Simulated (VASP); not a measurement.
Set up this calculation in VASP 6.6.1, as the native input.

```yaml
Task: single point
Functional: PBE
Potentials_or_basis: VASP PAW PBE potentials, release 64 (Pb_d, Mn_pv)
Cutoff: 500 eV
k_mesh: 2 × 2 × 2, shifted
Occupations: fermi-dirac, width 0.15 eV
Spin: collinear spin, ferromagnetic start
Starting_moments: "[0.0, 5.0] μB"
Dipole_correction: no
Further_INCAR_settings: ALGO = Normal; EDIFF = 1e-06; NBANDS = 24
```

The structure of MnPb lies in POSCAR:

```
MnPb
1.0
    3.4047480000      0.0225920000      0.0529910000
    0.0225920000      3.4110620000      0.0538920000
    0.0529910000      0.0538920000      3.1808720000
Pb Mn
1 1
Direct
    0.6966420000      0.8836390000      0.1414340000
    1.2245840000      1.3271990000      0.7172420000
```

The input as run:

INCAR

```
ALGO = Normal ; EDIFF = 1E-6
ENCUT = 500 ; GGA = PE
GGA_COMPAT = F ; ISIF = 2
ISMEAR = -1 ; ISPIN = 2
LASPH = T ; LCHARG = F
LMAXMIX = 4 ; LORBIT = 11
LREAL = F ; LWAVE = F
MAGMOM = 0 5 ; NBANDS = 24
NELM = 200 ; PREC = Accurate
SIGMA = 0.15
```

KPOINTS

```
Automatic mesh
0
Gamma
  2 2 2
  0.5 0.5 0.5
```

Potentials or basis: VASP PAW PBE potentials, release 64 (Pb_d, Mn_pv).

Command:

```console
$ cat potpaw_PBE.64/Pb_d/POTCAR potpaw_PBE.64/Mn_pv/POTCAR > POTCAR
$ mpirun -np 1 vasp_std > vasp.out
```

Results of the run:

The pressure is 2.6 GPa. The largest force is 1.150 eV/Å and the net moment is 1.04 μB per cell. The site moments are Pb -0.26; Mn +1.46 μB. The valence electrons inside the program's atomic spheres are Pb 12.15; Mn 11.63.

Caveat: the k points lie up to 0.99 Å⁻¹ apart; forces of over 1 eV/Å act on the atoms, so gaps and moduli don't describe the material at rest.

It took 10 s on 1 thread of Intel(R) Xeon(R) Platinum 8375C CPU @ 2.90GHz (Ice Lake) (shared host), peak memory 0.16 GiB.
